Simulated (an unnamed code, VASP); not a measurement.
# One calculation of Sn2As3, two programs

```
Sn As
1.0
     8.11478    0.00000    0.00000
     0.00000    8.11478    0.00000
     0.00000    0.00000    4.07671
Sn As
4 6
Direct
  0.38000 0.88000 0.00000
  0.12000 0.38000 0.00000
  0.62000 0.12000 0.00000
  0.88000 0.62000 0.00000
  0.00000 0.00000 0.00000
  0.50000 0.50000 0.00000
  0.18000 0.68000 0.50000
  0.32000 0.18000 0.50000
  0.82000 0.32000 0.50000
  0.68000 0.82000 0.50000
```

Alike in both runs: task relaxation of cell and atoms; functional PBE; k mesh 2 × 2 × 4; occupations gaussian, width 0.1 eV; no spin polarisation.

|  | VASP | unnamed code |
| --- | --- | --- |
| version | VASP 6.6.1 | unnamed code |
| potentials or method | VASP PAW PBE potentials, release 64 (Sn_d, As) | scalar-relativistic, plane waves, PAW |
| plane-wave cutoff (eV) | 600 | 420 |
| valence electrons in the cell | 86 | 146 |

```tsv
	VASP	unnamed code	unnamed code less VASP
gap on the k mesh at the Fermi level, each at its own relaxed structure (eV)	none	none	-
relaxed volume (Å³/atom)	23.41	23.39	-0.017
relaxed length of the cell vector where the two differ most in proportion (Å)	3.675	3.670	-0.0054
```

A gap of «none» marks a metal or a gap that the smearing closes. VASP's potentials hold 86 valence electrons a cell and the unnamed code's 146, so a difference there can come from the potentials and not from the codes.

The k mesh is coarse, so the values compare programs but aren't converged.

How long it took:

|  | VASP | unnamed code |
| --- | --- | --- |
| wall time | not given | 170 s |
| run on | 1 core | 1 thread |
| processor | Intel Xeon 6975P-C (Granite Rapids) | Arm Neoverse V1 |
| launch command | `mpirun -np 1 vasp_std > vasp.out` | `dft run input.yaml --threads 1 --pin off --max-ram 2560MiB --backend cpu --events-out ev --progress --plain --runs-dir out` |

Each run was timed once on a shared host, so it is rough. The unnamed code's time covers its whole relaxation, of 9 steps. The unnamed code was a development build. These times show the scale of the cost.
